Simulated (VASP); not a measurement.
Write the native input for VASP 6.6.1 that does the following.

```
Task                   : electric field gradients
Functional             : PBEsol
Potentials or basis    : VASP PAW PBE potentials, release 64 (Cd, Te)
Cutoff                 : 520 eV
k mesh                 : 9 × 9 × 6
Occupations            : fermi-dirac, width 0.05 eV
Spin                   : no spin polarisation
Dipole correction      : no
Further INCAR settings : ALGO = Normal; EDIFF = 1e-08; NBANDS = 26
```

The structure of CdTe lies in POSCAR:

```
CdTe
1.0
    3.0346380900     -3.0636629100      0.0000000000
    3.0346380900      3.0636629100      0.0000000000
    0.0000000000      0.0000000000      6.0906520000
Cd Te
2 2
Direct
    0.2770300000      0.7229700000      0.7500000000
    0.7229700000      0.2770300000      0.2500000000
    0.7661370000      0.2338630000      0.7500000000
    0.2338630000      0.7661370000      0.2500000000
```

This cell differs from its parent crystal: equal xx and yy strain of -1 %.

These files were run (other wordings do the same):

INCAR

```
  PREC = Accurate
  ENCUT = 520
  EDIFF = 1E-8
  ISMEAR = -1
  SIGMA = 0.05
  LREAL = False
  LASPH = True
  NELM = 100
  ALGO = Normal
  ISIF = 2
  LWAVE = False
  LCHARG = False
  GGA = PS
  LEFG = True
  NBANDS = 26
```

KPOINTS

```
Automatic mesh
0
Gamma
  9 9 6
```

Potentials or basis: VASP PAW PBE potentials, release 64 (Cd, Te).

Launch:

```sh
$ cat potpaw_PBE.64/Cd/POTCAR potpaw_PBE.64/Te/POTCAR > POTCAR
$ mpirun -np 1 vasp_std > vasp.out
```

It gave:

```
Pressure                                : -2.2 GPa
Largest force                           : 0.058 eV/Å
Band gap on the k mesh                  : zero (bands 18 and 19 overlap by 1.26 eV)
Largest electric field gradient by atom : Cd -3.7; Te -15.4 V/Å²
```

Caveat: the cell differs from its parent crystal (equal xx and yy strain of -1 %); without QUAD_EFG the Cq values of the log hold for a quadrupole moment of 1 mb, not for the nuclei; the PAW data sets were made with another functional, which shifts forces and pressure a little; spin-orbit coupling is left out, which moves the levels of the heavy elements.

Run time: 110 s on 1 thread of Intel(R) Xeon(R) 6975P-C (Granite Rapids), with other jobs on the host, peak memory 0.39 GiB.
